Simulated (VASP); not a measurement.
# Bi (R-3m) in VASP: notebook

The runs below take Bi through single point, relaxation of cell and atoms, with PBE.

Program: VASP 6.6.1. These are calculated values, not measurements. Logs are shortened: lines on timing, memory, paths and dates and some standing lists are left out, and cuts for length are marked.

**1. The cell of the first run**

It takes space group R-3m (No. 166, trigonal). The conventional cell has a = 4.585 Å, b = 4.585 Å, c = 12.140 Å, α = 90.00°, β = 90.00°, γ = 120.00°. Bi (site symmetry 3m) has 6 Bi at 3.11 to 3.59 Å within 4.1 Å.

**2. Single point, PBE**

Input file INCAR:

```
SYSTEM = Bi
PREC = Accurate
ENCUT = 520
EDIFF = 1E-7
ISMEAR = -1
SIGMA = 0.1
LREAL = .False.
LASPH = .True.
NELM = 60
ALGO = Normal
ISIF = 2
LWAVE = .False.
LCHARG = .False.
GGA = PE
NBANDS = 22
```

Input file KPOINTS:

```
Automatic mesh
0
Gamma
  9 9 9
  0 0 0
```

Input file POSCAR:

```
Bi
1.0
    2.2924582305      1.3235513765      4.0467531177
   -2.2924582305      1.3235513765      4.0467531177
    0.0000000000     -2.6471027530      4.0467531177
Bi
2
Direct
    0.2337113826      0.2337113826      0.2337113826
    0.7662886174      0.7662886174      0.7662886174
```

Potentials or basis: VASP PAW PBE potentials, release 64 (Bi_d).

Command:

```console
$ cat potpaw_PBE.64/Bi_d/POTCAR > POTCAR
$ mpirun -np 1 vasp_std > vasp.out
```

OUTCAR:

```text
SYSTEM = Bi
   PREC = Accurate
   ENCUT = 520
   EDIFF = 1E-7
   ISMEAR = -1
   LREAL = .False.
   LASPH = .True.
   NELM = 60
   ISIF = 2
   GGA = PE

 ion  position               nearest neighbor table
   1  0.234  0.234  0.234-   2 3.11   2 3.11   2 3.11   2 3.59   2 3.59   2 3.59
   2  0.766  0.766  0.766-   1 3.11   1 3.11   1 3.11   1 3.59   1 3.59   1 3.59

  LATTYP: Found a trigonal (rhomboedric) cell.
 ALAT       =     4.8356347857
 COS(alpha) =     0.5505039576

  Lattice vectors:

 A1 = (   2.2924582305,   1.3235513765,   4.0467531177)
 A2 = (  -2.2924582305,   1.3235513765,   4.0467531177)
 A3 = (   0.0000000000,  -2.6471027530,   4.0467531177)

Analysis of symmetry for initial positions (statically):
=====================================================================
 Subroutine PRICEL returns:
 Original cell was already a primitive cell.

 Routine SETGRP: Setting up the symmetry group for a
 trigonal (rhombohedral) supercell.

 Subroutine GETGRP returns: Found 12 space group operations
 (whereof 12 operations were pure point group operations)
 out of a pool of 12 trial point group operations.

The static configuration has the point symmetry D_3d.

Analysis of symmetry for dynamics (positions and initial velocities):
=====================================================================
 Subroutine PRICEL returns:
 Original cell was already a primitive cell.

 Routine SETGRP: Setting up the symmetry group for a
 trigonal (rhombohedral) supercell.

 Subroutine GETGRP returns: Found 12 space group operations
 (whereof 12 operations were pure point group operations)
 out of a pool of 12 trial point group operations.

The dynamic configuration has the point symmetry D_3d.

 Subroutine INISYM returns: Found 12 space group operations
 (whereof 12 operations are pure point group operations),
 and found     1 'primitive' translations

----------------------------------------------------------------------------------------

                                     Primitive cell

  volume of cell :      73.6716

  direct lattice vectors                    reciprocal lattice vectors
     2.292458230  1.323551376  4.046753118     0.218106482  0.125923836  0.082370563
    -2.292458230  1.323551376  4.046753118    -0.218106482  0.125923836  0.082370563
     0.000000000 -2.647102753  4.046753118     0.000000000 -0.251847672  0.082370563

  length of vectors
     4.835634786  4.835634786  4.835634786     0.264975772  0.264975772  0.264975772
[... 77 lines left out ...]
   LSORBIT =      F    spin-orbit coupling
   LASPH  =      T    aspherical Exc in radial PAW
   ENCUT  =  520.0 eV  38.22 Ry    6.18 a.u.   8.99  8.99  8.99*2*pi/ulx,y,z
   NELM   =     60;   NELMIN=  2; NELMDL= -5     # of ELM steps
   EDIFF  = 0.1E-06   stopping-criterion for ELM
   LREAL  =      F    real-space projection
   EDIFFG = 0.1E-05   stopping-criterion for IOM
   NSW    =      0    number of steps for IOM
   IBRION =     -1    ionic relax: 0-MD 1-quasi-New 2-CG
   NFREE  =      0    steps in history (QN), initial steepest desc. (CG)
   ISIF   =      2    stress and relaxation
   ISYM   =      2    0-nonsym 1-usesym 2-fastsym
   POTIM  = 0.5000    time-step for ionic-motion
   TEBEG  =    0.0;   TEEND  =   0.0 temperature during run
   PSTRESS=    0.0 pullay stress
   NELECT =      30.0000    total number of electrons
   NUPDOWN=      -1.0000    fix difference up-down
   EMIN   =  10.00;   EMAX   =-10.00  energy-range for DOS
   EFERMI =   0.00;   METHOD = LEGACY
   ISMEAR =    -1;   SIGMA  =   0.10  broadening in eV -4-tet -1-fermi 0-gaus
   EFERMI_NEDOS =   21; number of points for ismear=-14 and -15
   IALGO  =     38    algorithm
   IMIX   =      4    mixing-type and parameters
     AMIX     =   0.40;   BMIX     =  1.00
     AMIX_MAG =   1.60;   BMIX_MAG =  1.00
  volume/ion in A,a.u.               =      36.84       248.58
  Fermi-wavevector in a.u.,A,eV,Ry     =   1.213431  2.293053 20.033429  1.472415
  Thomas-Fermi vector in A             =   2.348884
   LORBIT       =      0    0 simple, 1 ext, 2 COOP (PROOUT), +10 PAW based schemes
   GGA     = PE    functional components
   LHFCALC =     F    Hartree Fock is set to
   AEXX    =    0.0000 exact exchange contribution
   IVDW    =     0    specifies the selected vdW correction
   LEPSILON=     F    determine dielectric tensor
   LRPA    =     F    only Hartree local field effects (RPA)
 non-spin polarized calculation
  energy-cutoff  :      520.00
  volume of cell :       73.67
 maximum number of plane-waves:      2013
   NGX = 17   NGY = 17   NGZ = 17

 number of electron      29.9999994 magnetization

 Free energy of the ion-electron system (eV)
  ---------------------------------------------------
  ext. energy  EPLUGINS =         0.00000000
  ---------------------------------------------------
  free energy    TOTEN  =        -7.78550394 eV

  energy without entropy =       -7.77610034  energy(sigma->0) =       -7.78080214

 E-fermi :   5.8555     XC(G=0):  -9.3178

 val. band max:        5.7625424208   @ k =   0.4444  -0.0000   0.0000
 cond. band min:       6.0059557309   @ k =   0.4444   0.1111   0.1111
 fundamental gap:      0.2434133101
 Fermi energy:         5.8555122697

 k-point     1 :       0.0000    0.0000    0.0000
  band No.  band energies     occupation
      1     -17.0329      2.00000
      2     -17.0329      2.00000
      3     -16.8999      2.00000
      4     -16.8999      2.00000
      5     -16.8872      2.00000
      6     -16.7403      2.00000
[... 589 lines left out ...]
     21      15.2919      0.00000
     22      15.8117      0.00000

 [... further k-points ...]

------------------------ aborting loop because EDIFF is reached ----------------------------------------

  FORCE on cell =-STRESS in cart. coord.  units (eV):
  Direction    XX          YY          ZZ          XY          YZ          ZX
  --------------------------------------------------------------------------------------
  -------------------------------------------------------------------------------------
  Total       -0.0276120     -0.0276120     -0.0175930      0.0000000      0.0000000      0.0000000
  in kB       -0.6004942     -0.6004942     -0.3826040      0.0000000      0.0000000      0.0000000
  external PRESSURE =      -0.5278641 kB  Pullay stress =       0.0000000 kB

 VOLUME and BASIS-vectors are now :
 -----------------------------------------------------------------------------
  energy-cutoff  :      520.00
  volume of cell :       73.67
      direct lattice vectors                 reciprocal lattice vectors
     2.292458230  1.323551376  4.046753118     0.218106482  0.125923836  0.082370563
    -2.292458230  1.323551376  4.046753118    -0.218106482  0.125923836  0.082370563
     0.000000000 -2.647102753  4.046753118     0.000000000 -0.251847672  0.082370563

 POSITION                                       TOTAL-FORCE (eV/Angst)
 -----------------------------------------------------------------------------------
      0.00000      0.00000      2.83732         0.000000     -0.000000      0.007546
      0.00000      0.00000      9.30294         0.000000      0.000000     -0.007546
 -----------------------------------------------------------------------------------
    total drift:                               -0.000000      0.000000     -0.000000

  FREE ENERGIE OF THE ION-ELECTRON SYSTEM (eV)
  ---------------------------------------------------
  free  energy   TOTEN  =        -7.7855039447 eV

  energy  without entropy=       -7.7761003429  energy(sigma->0) =       -7.78080214
```

OSZICAR:

```text
N       E                     dE             d eps       ncg     rms          rms(c)
DAV:   1     0.306166074900E+03    0.30617E+03   -0.16285E+04  3756   0.161E+03
DAV:   2     0.180454027310E+02   -0.28812E+03   -0.28114E+03  3800   0.431E+02
DAV:   3    -0.689064798783E+01   -0.24936E+02   -0.24666E+02  4472   0.142E+02
DAV:   4    -0.774781552194E+01   -0.85717E+00   -0.85666E+00  4620   0.290E+01
DAV:   5    -0.778642639175E+01   -0.38611E-01   -0.38610E-01  5410   0.548E+00    0.103E+00
DAV:   6    -0.778474473750E+01    0.16817E-02   -0.16741E-02  4960   0.136E+00    0.627E-01
DAV:   7    -0.778527100816E+01   -0.52627E-03   -0.12181E-02  4476   0.122E+00    0.109E-01
DAV:   8    -0.778547972607E+01   -0.20872E-03   -0.16427E-03  4460   0.441E-01    0.235E-02
DAV:   9    -0.778550433177E+01   -0.24606E-04   -0.67975E-05  5400   0.624E-02    0.111E-02
DAV:  10    -0.778550348706E+01    0.84471E-06   -0.78461E-06  4262   0.245E-02    0.181E-03
DAV:  11    -0.778550400030E+01   -0.51324E-06   -0.64234E-07  3886   0.607E-03    0.118E-03
DAV:  12    -0.778550394475E+01    0.55550E-07   -0.18965E-07  3528   0.292E-03
   1 F= -.77855039E+01 E0= -.77808021E+01  d E =-.940360E-02
```

It took 44 s on 1 thread of Intel Xeon 6975P-C (Granite Rapids), shared host; peak memory 0.26 GiB.

Results:

- Free energy: -7.7855 eV
- Pressure: -0.1 GPa
- Largest force: 0.008 eV/Å

Forces in eV/Å, atoms in the order of the input:
```
Bi   0.000  0.000  0.008
Bi   0.000  0.000 -0.008
```

Caveat: spin-orbit coupling is left out, which moves the levels of the heavy elements.

**3. Relaxation of cell and atoms, PBE**

This run uses another cell than the first one, of 35.39 Å³/atom.

Input file INCAR:

```
SYSTEM = Bi
ALGO = Normal
EDIFF = 1E-6
EDIFFG = -0.01
ENCUT = 600
GGA = PE
IBRION = 2
ISIF = 3
ISMEAR = -1
LASPH = .True.
LCHARG = .False.
LREAL = .False.
LWAVE = .False.
NELM = 100
NSW = 80
PREC = Accurate
SIGMA = 0.1
```

Input file KPOINTS:

```
k-points
0
Gamma
  9 9 9
  0 0 0
```

Input file POSCAR:

```
Bi
1.0
    2.2731662949      1.3124131722      3.9539659786
   -2.2731662949      1.3124131722      3.9539659786
    0.0000000000     -2.6248263445      3.9539659786
Bi
2
Direct
    0.2370000000      0.2370000000      0.2370000000
    0.7630000000      0.7630000000      0.7630000000
```

Potentials or basis: VASP PAW PBE potentials, release 64 (Bi_d).

Command:

```console
$ cat potpaw_PBE.64/Bi_d/POTCAR > POTCAR
$ mpirun -np 1 vasp_std > vasp.out
```

Wall time 8.9 min (1 thread of Intel Xeon 6975P-C (Granite Rapids), shared host); peak memory 0.32 GiB.

It converged, with:

| Quantity | Value |
| --- | --- |
| Free energy | -7.7851 eV |
| Relaxed volume | 36.79 Å³/atom |
| Relaxed cell | a = 4.833 Å, b = 4.833 Å, c = 4.833 Å, α = 56.61°, β = 56.61°, γ = 56.61° |
| Space group after relaxing (to 0.1 Å) | R-3m (No. 166) |
| Energy gained by relaxing | 5.8 meV/atom |
| Ionic steps | 17 |
| Pressure after relaxing | 0.0 GPa |
| Largest force after relaxing | 0.008 eV/Å |

Forces on the atoms (eV/Å):
```
Bi   0.000  0.000  0.008
Bi   0.000  0.000 -0.008
```

The path:
| step | energy change (eV) | largest force (eV/Å) | pressure (GPa) | volume (Å³) |
| --- | --- | --- | --- | --- |
| 1 | 0.0000 | 0.0952 | 1.05 | 70.78 |
| 2 | -0.0058 | 0.1815 | -0.42 | 73.18 |
| 3 | -0.0063 | 0.1641 | -0.07 | 72.62 |
| 4 | -0.0063 | 0.1632 | -0.13 | 72.68 |
| 5 | -0.0086 | 0.1158 | -0.10 | 72.84 |
| 6 | -0.0103 | 0.0389 | -0.03 | 73.08 |
| 7 | -0.0105 | 0.0043 | 0.08 | 73.18 |
| 8 | -0.0110 | 0.0064 | -0.11 | 73.49 |
| 9 | -0.0112 | 0.0084 | -0.18 | 73.70 |
| 10 | -0.0115 | 0.0032 | -0.05 | 73.59 |
| 11 | -0.0116 | 0.0117 | 0.01 | 73.53 |
| 12 | -0.0116 | 0.0175 | 0.03 | 73.50 |
| 13 | -0.0116 | 0.0193 | 0.06 | 73.48 |
| 14 | -0.0116 | 0.0152 | 0.06 | 73.49 |
| 15 | -0.0116 | 0.0144 | 0.06 | 73.49 |
| 16 | -0.0117 | 0.0106 | 0.02 | 73.56 |
| 17 | -0.0117 | 0.0080 | 0.03 | 73.58 |

Final structure:
```
Bi
1.0
     2.29162    1.32307    4.04466
    -2.29162    1.32307    4.04466
     0.00000   -2.64614    4.04466
Bi
2
Direct
  0.23377 0.23377 0.23377
  0.76623 0.76623 0.76623
```

Levels at points of the mesh, in eV from the Fermi level:
| k point | band 11 | band 12 | band 13 | band 14 | band 15 | band 16 | band 17 | band 18 | band 19 |
| --- | --- | --- | --- | --- | --- | --- | --- | --- | --- |
| (0.00, 0.00, 0.00) | -12.85 | -7.66 | -1.50 | -1.13 | -1.13 | 2.39 | 2.83 | 2.83 | 5.59 |

Caveat: spin-orbit coupling is left out, which moves the levels of the heavy elements. PBE usually gives volumes a little too large and moduli too small.

**4. Single point, PBE**

Input file INCAR:

```
ALGO = Normal
EDIFF = 1E-6
ENCUT = 520
GGA = PE
ISIF = 2
ISMEAR = -1
LASPH = T
LCHARG = F
LREAL = F
LWAVE = F
NBANDS = 22
NELM = 60
PREC = Accurate
SIGMA = 0.1
```

Input file KPOINTS:

```
k-points
0
Gamma
  14 14 14
```

Input file POSCAR:

```
Bi
1.0
    2.2924582305      1.3235513765      4.0467531177
   -2.2924582305      1.3235513765      4.0467531177
    0.0000000000     -2.6471027530      4.0467531177
Bi
2
Direct
    0.2337113826      0.2337113826      0.2337113826
    0.7662886174      0.7662886174      0.7662886174
```

Command:

```console
$ cat potpaw_PBE.64/Bi_d/POTCAR > POTCAR
$ mpirun -np 1 vasp_std > vasp.out
```

Wall time 2 min (1 thread of Intel Xeon 6975P-C (Granite Rapids), shared host); peak memory 0.47 GiB.

It converged, with:

```yaml
Free_energy: -7.7769 eV
Pressure: 0.0 GPa
Largest_force: 0.014 eV/Å
Band_gap_on_the_k_mesh: zero (bands 15 and 16 overlap by 0.22 eV)
```

Forces on the atoms (eV/Å):
```
Bi   0.000  0.000  0.014
Bi   0.000  0.000 -0.014
```

Stress tensor (GPa, compression positive):
```
-0.03  0.00  0.00
 0.00 -0.03  0.00
 0.00  0.00  0.07
```

Levels at points of the mesh, in eV from the Fermi level:
| k point | band 13 | band 14 | band 15 | band 16 | band 17 | band 18 |
| --- | --- | --- | --- | --- | --- | --- |
| (0.00, 0.00, 0.00) | -1.54 | -1.17 | -1.17 | 2.34 | 2.79 | 2.79 |
| (0.50, 0.00, 0.00) | -1.44 | -1.20 | -0.37 | -0.28 | 0.46 | 1.01 |
| (0.50, 0.50, 0.00) | -4.50 | -2.94 | -2.77 | 2.35 | 4.61 | 5.19 |
| (0.50, 0.50, 0.50) | -0.96 | -0.61 | -0.61 | 0.67 | 0.70 | 0.70 |

Caveat: spin-orbit coupling is left out, which moves the levels of the heavy elements.

**5. Overview**

| task | cell | k mesh | cutoff (eV) | pressure (GPa) | largest force (eV/Å) |
| --- | --- | --- | --- | --- | --- |
| single point | a = 4.836 Å, angles 56.6°, 2 atoms, atomic positions A | 9 × 9 × 9 | 520 | -0.1 | 0.01 |
| relaxation of cell and atoms | relaxed from a = 4.746 Å, angles 57.2°, 2 atoms, atomic positions B | 9 × 9 × 9 | 600 | 0.0 | 0.01 |
| single point | a = 4.836 Å, angles 56.6°, 2 atoms, atomic positions A | 14 × 14 × 14 | 520 | 0.0 | 0.01 |

Alike in all rows: level PBE; potentials or basis VASP PAW PBE potentials, release 64 (Bi_d); no spin polarisation; smearing fermi-dirac 0.1 eV.

Caveats: spin-orbit coupling is left out, which moves the levels of the heavy elements.

Total energies depend on the potentials used, so only differences within one code and one set of settings carry meaning.

The gap in the log of VASP goes by the Fermi energy; the results here count the filled bands.